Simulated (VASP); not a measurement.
# Al2Ni3 (P4mm) in VASP: single point with PBEsol

Aim: the single point of Al2Ni3 with PBEsol.

All numbers are computed with VASP 6.6.1; they aren't measurements. Logs are shortened: lines on timing, memory, paths and dates and some standing lists are left out, and cuts for length are marked.

### Step 1. The cell of the first run

Symmetry: P4mm, No. 99, tetragonal system. Conventional cell: a = 2.866 Å, b = 2.866 Å, c = 14.926 Å, α = 90.00°, β = 90.00°, γ = 90.00°. Within 3.2 Å of Al (site symmetry 4mm) lie 9 Ni at 2.42 to 3.18 Å and 4 Al at 2.87 Å. Within 3.3 Å of Al (site symmetry 4mm) lie 8 Ni at 2.48 Å and 5 Al at 2.86 to 2.87 Å. Al (site symmetry 4mm) has 8 Ni at 2.48 Å and 6 Al at 2.86 to 2.88 Å within 3.3 Å. Al (site symmetry 4mm) has 9 Ni at 2.42 to 2.65 Å and 5 Al at 2.87 to 2.88 Å within 3.2 Å. Ni (site symmetry 4mm) has 4 Al at 2.42 Å and 10 Ni at 2.42 to 2.87 Å within 3.2 Å. Ni (site symmetry 4mm) has 4 Al at 2.42 Å and 9 Ni at 2.42 to 2.87 Å within 3.2 Å. Ni (site symmetry 4mm) has 8 Al at 2.48 to 3.18 Å and 5 Ni at 2.86 to 2.87 Å within 3.3 Å. Within 3.3 Å of Ni (site symmetry 4mm) lie 8 Al at 2.48 Å and 6 Ni at 2.86 to 2.87 Å.

### Step 2. Single point, PBEsol, collinear spin (the distance across one plane changed)

INCAR

```
PREC = Accurate
ENCUT = 520
EDIFF = 1E-6
ISMEAR = 0
SIGMA = 0.15
LREAL = False
LASPH = True
NELM = 150
ALGO = Normal
ISIF = 2
LWAVE = False
LCHARG = False
ISPIN = 2
MAGMOM = 0 0 0 0 0 0 0 0 0 0.18
LORBIT = 11
LMAXMIX = 4
GGA = PS
NBANDS = 51
KPAR = 4
```

KPOINTS

```
regular mesh
0
Gamma
  13 13 3
```

POSCAR

```
Al2Ni3
1.0
   -2.8662279428      0.0000000000      0.0000000000
    0.0000000000     -2.8662279428      0.0000000000
    0.0000000000      0.0000000000     14.9264250772
Al Ni
4 6
Direct
    0.5000000000      0.5000000000      0.8842955877
    0.5000000000      0.5000000000      0.1445229224
    0.5000000000      0.5000000000      0.3362544108
    0.5000000000      0.5000000000      0.5294864673
    0.0000000000      1.0000000000      0.6179211912
    0.0000000000      1.0000000000      0.7958608638
    1.0000000000      0.0000000000      0.0487639879
    1.0000000000      0.0000000000      0.2403886666
    1.0000000000      0.0000000000      0.4320133453
    0.5000000000      0.5000000000      0.7068910275
```

Potentials or basis: VASP PAW PBE potentials, release 64 (Al, Ni).

Command:

```console
> cat potpaw_PBE.64/Al/POTCAR potpaw_PBE.64/Ni/POTCAR > POTCAR
> mpirun -np 4 vasp_std > vasp.out
```

OUTCAR:

```text
PREC = Accurate
   ENCUT = 520
   EDIFF = 1E-6
   ISMEAR = 0
   LREAL = False
   LASPH = True
   NELM = 150
   ISIF = 2
   ISPIN = 2
   LORBIT = 11
   GGA = PS

 ion  position               nearest neighbor table
   1  0.500  0.500  0.884-   6 2.42   6 2.42   6 2.42   6 2.42  10 2.65   7 3.18   7 3.18   7 3.18
                             7 3.18
   2  0.500  0.500  0.145-   7 2.48   7 2.48   7 2.48   7 2.48   8 2.48   8 2.48   8 2.48   8 2.48
                             3 2.86
   3  0.500  0.500  0.336-   9 2.48   9 2.48   9 2.48   9 2.48   8 2.48   8 2.48   8 2.48   8 2.48
                             2 2.86   4 2.88
   4  0.500  0.500  0.529-   5 2.42   5 2.42   5 2.42   5 2.42   9 2.49   9 2.49   9 2.49   9 2.49
                            10 2.65   3 2.88
   5  0.000  0.000  0.618-   4 2.42   4 2.42   4 2.42   4 2.42  10 2.42  10 2.42  10 2.42  10 2.42
                             6 2.66   9 2.77
   6  0.000  0.000  0.796-   1 2.42   1 2.42   1 2.42   1 2.42  10 2.42  10 2.42  10 2.42  10 2.42
                             5 2.66
   7  0.000  0.000  0.049-   2 2.48   2 2.48   2 2.48   2 2.48   8 2.86   1 3.18   1 3.18   1 3.18
                             1 3.18
   8  0.000  0.000  0.240-   2 2.48   2 2.48   2 2.48   2 2.48   3 2.48   3 2.48   3 2.48   3 2.48
                             7 2.86   9 2.86
   9  0.000  0.000  0.432-   3 2.48   3 2.48   3 2.48   3 2.48   4 2.49   4 2.49   4 2.49   4 2.49
                             5 2.77   8 2.86
  10  0.500  0.500  0.707-   5 2.42   6 2.42   5 2.42   6 2.42   5 2.42   6 2.42   5 2.42   6 2.42
                             4 2.65   1 2.65

  LATTYP: Found a simple tetragonal cell.
 ALAT       =     2.8662279428
 C/A-ratio  =     5.2076894703

  Lattice vectors:

 A1 = (  -2.8662279428,   0.0000000000,   0.0000000000)
 A2 = (   0.0000000000,  -2.8662279428,   0.0000000000)
 A3 = (   0.0000000000,   0.0000000000,  14.9264250772)

Analysis of symmetry for initial positions (statically):
=====================================================================
 Subroutine PRICEL returns:
 Original cell was already a primitive cell.

 Routine SETGRP: Setting up the symmetry group for a
 simple tetragonal supercell.

 Subroutine GETGRP returns: Found  8 space group operations
 (whereof  8 operations were pure point group operations)
 out of a pool of 16 trial point group operations.

The static configuration has the point symmetry C_4v.

Analysis of symmetry for dynamics (positions and initial velocities):
=====================================================================
 Subroutine PRICEL returns:
 Original cell was already a primitive cell.

 Routine SETGRP: Setting up the symmetry group for a
 simple tetragonal supercell.

 Subroutine GETGRP returns: Found  8 space group operations
 (whereof  8 operations were pure point group operations)
 out of a pool of 16 trial point group operations.

The dynamic configuration has the point symmetry C_4v.

Analysis of structural, dynamic, and magnetic symmetry:
=====================================================================
 Subroutine PRICEL returns:
 Original cell was already a primitive cell.

 Routine SETGRP: Setting up the symmetry group for a
 simple tetragonal supercell.

 Subroutine GETGRP returns: Found  8 space group operations
 (whereof  8 operations were pure point group operations)
 out of a pool of 16 trial point group operations.

The overall configuration has the point symmetry C_4v.

 Subroutine INISYM returns: Found  8 space group operations
 (whereof  8 operations are pure point group operations),
 and found     1 'primitive' translations

----------------------------------------------------------------------------------------

                                     Primitive cell

  volume of cell :     122.6245

  direct lattice vectors                    reciprocal lattice vectors
    -2.866227943  0.000000000  0.000000000    -0.348890605  0.000000000  0.000000000
     0.000000000 -2.866227943  0.000000000     0.000000000 -0.348890605  0.000000000
     0.000000000  0.000000000 14.926425077     0.000000000  0.000000000  0.066995278

  length of vectors
     2.866227943  2.866227943 14.926425077     0.348890605  0.348890605  0.066995278

  position of ions in fractional coordinates (direct lattice)
     0.500000000  0.500000000  0.884295588
     0.500000000  0.500000000  0.144522922
[... 91 lines left out ...]
   ENCUT  =  520.0 eV  38.22 Ry    6.18 a.u.   5.33  5.33 27.75*2*pi/ulx,y,z
   NELM   =    150;   NELMIN=  2; NELMDL= -5     # of ELM steps
   EDIFF  = 0.1E-05   stopping-criterion for ELM
   LREAL  =      F    real-space projection
   EDIFFG = 0.1E-04   stopping-criterion for IOM
   NSW    =      0    number of steps for IOM
   IBRION =     -1    ionic relax: 0-MD 1-quasi-New 2-CG
   NFREE  =      0    steps in history (QN), initial steepest desc. (CG)
   ISIF   =      2    stress and relaxation
   ISYM   =      2    0-nonsym 1-usesym 2-fastsym
   POTIM  = 0.5000    time-step for ionic-motion
   TEBEG  =    0.0;   TEEND  =   0.0 temperature during run
   PSTRESS=    0.0 pullay stress
   NELECT =      72.0000    total number of electrons
   NUPDOWN=      -1.0000    fix difference up-down
   EMIN   =  10.00;   EMAX   =-10.00  energy-range for DOS
   EFERMI =   0.00;   METHOD = LEGACY
   ISMEAR =     0;   SIGMA  =   0.15  broadening in eV -4-tet -1-fermi 0-gaus
   EFERMI_NEDOS =   21; number of points for ismear=-14 and -15
   IALGO  =     38    algorithm
   IMIX   =      4    mixing-type and parameters
     AMIX     =   0.40;   BMIX     =  1.00
     AMIX_MAG =   1.60;   BMIX_MAG =  1.00
  volume/ion in A,a.u.               =      12.26        82.75
  Fermi-wavevector in a.u.,A,eV,Ry     =   1.370860  2.590551 25.568862  1.879258
  Thomas-Fermi vector in A             =   2.496609
   LORBIT       =     11    0 simple, 1 ext, 2 COOP (PROOUT), +10 PAW based schemes
   GGA     = PS    functional components
   LHFCALC =     F    Hartree Fock is set to
   AEXX    =    0.0000 exact exchange contribution
   IVDW    =     0    specifies the selected vdW correction
   LEPSILON=     F    determine dielectric tensor
   LRPA    =     F    only Hartree local field effects (RPA)
 spin polarized calculation
 Gauss-broadening in eV      SIGMA  =   0.15
  energy-cutoff  :      520.00
  volume of cell :      122.62
 maximum number of plane-waves:      3335
 NGX is ok and might be reduce to    24

 number of electron      72.0000038 magnetization       0.0004088

 number of electron      72.0000038 magnetization      -0.0004000

 Free energy of the ion-electron system (eV)
  ---------------------------------------------------
  ext. energy  EPLUGINS =         0.00000000
  ---------------------------------------------------
  free energy    TOTEN  =       -57.45380254 eV

  energy without entropy =      -57.37805530  energy(sigma->0) =      -57.41592892

 E-fermi :   9.0968     XC(G=0): -12.1308

 val. band max:        9.0869039193   @ k =   0.3846   0.0769   0.0000
 cond. band min:       9.1197591681   @ k =   0.1538   0.1538   0.0000
 fundamental gap:      0.0328552488
 Fermi energy:         9.0967626525

 spin component 1

 k-point     1 :       0.0000    0.0000    0.0000
  band No.  band energies     occupation
      1      -1.8144      1.00000
      2      -0.8745      1.00000
      3      -0.4192      1.00000
      4       0.8704      1.00000
      5       2.1117      1.00000
      6       4.1006      1.00000
[... 1213 lines left out ...]
     47      14.6193      0.00000
     48      14.9721      0.00000

 [... further k-points ...]

 spin component 2

 k-point     1 :       0.0000    0.0000    0.0000
  band No.  band energies     occupation
      1      -1.8143      1.00000
      2      -0.8745      1.00000
      3      -0.4192      1.00000
      4       0.8704      1.00000
      5       2.1117      1.00000
      6       4.1006      1.00000
[... 1213 lines left out ...]
     47      14.6193      0.00000
     48      14.9721      0.00000

 [... further k-points ...]

 [bands above 48 left out]

------------------------ aborting loop because EDIFF is reached ----------------------------------------

  FORCE on cell =-STRESS in cart. coord.  units (eV):
  Direction    XX          YY          ZZ          XY          YZ          ZX
  --------------------------------------------------------------------------------------
  -------------------------------------------------------------------------------------
  Total       -2.7956632     -2.7956632     -4.3360516      0.0000000      0.0000000      0.0000000
  in kB      -36.5273508    -36.5273508    -56.6536327      0.0000000      0.0000000      0.0000000
  external PRESSURE =     -43.2361114 kB  Pullay stress =       0.0000000 kB

 VOLUME and BASIS-vectors are now :
 -----------------------------------------------------------------------------
  energy-cutoff  :      520.00
  volume of cell :      122.62
      direct lattice vectors                 reciprocal lattice vectors
    -2.866227943  0.000000000  0.000000000    -0.348890605  0.000000000  0.000000000
     0.000000000 -2.866227943  0.000000000     0.000000000 -0.348890605  0.000000000
     0.000000000  0.000000000 14.926425077     0.000000000  0.000000000  0.066995278

 POSITION                                       TOTAL-FORCE (eV/Angst)
 -----------------------------------------------------------------------------------
     -1.43311     -1.43311     13.19937         0.000000      0.000000      1.159110
     -1.43311     -1.43311      2.15721         0.000000     -0.000000     -0.711453
     -1.43311     -1.43311      5.01908         0.000000     -0.000000     -0.014189
     -1.43311     -1.43311      7.90334         0.000000      0.000000     -0.016049
      0.00000      0.00000      9.22335        -0.000000      0.000000      0.003622
      0.00000      0.00000     11.87936         0.000000      0.000000      0.199364
      0.00000      0.00000      0.72787        -0.000000      0.000000     -0.685320
      0.00000      0.00000      3.58814        -0.000000      0.000000      0.160897
      0.00000      0.00000      6.44841         0.000000      0.000000     -0.108936
     -1.43311     -1.43311     10.55136         0.000000     -0.000000      0.012955
 -----------------------------------------------------------------------------------
    total drift:                               -0.000000     -0.000000      0.000102

  FREE ENERGIE OF THE ION-ELECTRON SYSTEM (eV)
  ---------------------------------------------------
  free  energy   TOTEN  =       -57.4538025374 eV

  energy  without entropy=      -57.3780552987  energy(sigma->0) =      -57.41592892

 total charge

# of ion       s       p       d       tot
------------------------------------------
    1        0.399   0.360   0.000   0.759
    2        0.390   0.410   0.000   0.801
    3        0.386   0.420   0.000   0.805
    4        0.392   0.426   0.000   0.819
    5        0.498   0.537   8.446   9.481
    6        0.499   0.532   8.438   9.470
    7        0.419   0.353   8.414   9.185
    8        0.488   0.533   8.483   9.503
    9        0.485   0.530   8.481   9.496
   10        0.490   0.504   8.387   9.381
--------------------------------------------------
tot          4.447   4.605  50.649  59.701

 magnetization (x)

# of ion       s       p       d       tot
------------------------------------------
    1       -0.000   0.000   0.000   0.000
    2       -0.000   0.000   0.000   0.000
    3       -0.000   0.000   0.000   0.000
    4       -0.000  -0.000   0.000  -0.000
    5        0.000   0.000  -0.000  -0.000
    6        0.000   0.000  -0.000  -0.000
    7        0.000   0.000  -0.000  -0.000
    8        0.000   0.000  -0.000   0.000
    9       -0.000  -0.000   0.000   0.000
   10       -0.000   0.000  -0.001  -0.001
--------------------------------------------------
tot         -0.000   0.000  -0.001  -0.001
```

It took 5.5 min on 4 MPI ranks of Intel Xeon Platinum 8259CL at 2.50GHz (Skylake/Cascade Lake), shared host; peak memory 0.6 GiB.

Results:

| Quantity | Value |
| --- | --- |
| Free energy | -57.4538 eV |
| Pressure | -4.3 GPa |
| Largest force | 1.159 eV/Å |
| Band gap on the k mesh | zero (filled and empty bands overlap) |
| Net moment | 0.00 μB per cell |
| Valence electrons inside the program's atomic spheres | Al 0.76, 0.80, 0.81, 0.82; Ni 9.48, 9.47, 9.19, 9.50, 9.38 (each value once) |

Forces in eV/Å, atoms in the order of the input:
```
Al   0.000  0.000  1.159
Al   0.000  0.000 -0.711
Al   0.000  0.000 -0.014
Al   0.000  0.000 -0.016
Ni   0.000  0.000  0.004
Ni   0.000  0.000  0.199
Ni   0.000  0.000 -0.685
Ni   0.000  0.000  0.161
Ni   0.000  0.000 -0.109
Ni   0.000  0.000  0.013
```

Levels at points of the mesh, in eV from the Fermi level:
Spin up:
| k point | band 34 | band 35 | band 36 | band 37 | band 38 | band 39 |
| --- | --- | --- | --- | --- | --- | --- |
| (0.00, 0.00, 0.00) | -0.77 | -0.42 | -0.22 | -0.13 | 1.89 | 2.29 |
Spin down:
| k point | band 33 | band 34 | band 35 | band 36 | band 37 | band 38 | band 39 | band 40 |
| --- | --- | --- | --- | --- | --- | --- | --- | --- |
| (0.00, 0.00, 0.00) | -0.77 | -0.77 | -0.42 | -0.22 | -0.13 | 1.89 | 2.29 | 6.01 |

Caveat: the cell differs from its parent crystal (the distance across one plane changed); the cell stands under tension; the PAW data sets were made with another functional, which shifts forces and pressure a little.

The gap in the log of VASP goes by the Fermi energy; the results here count the filled bands.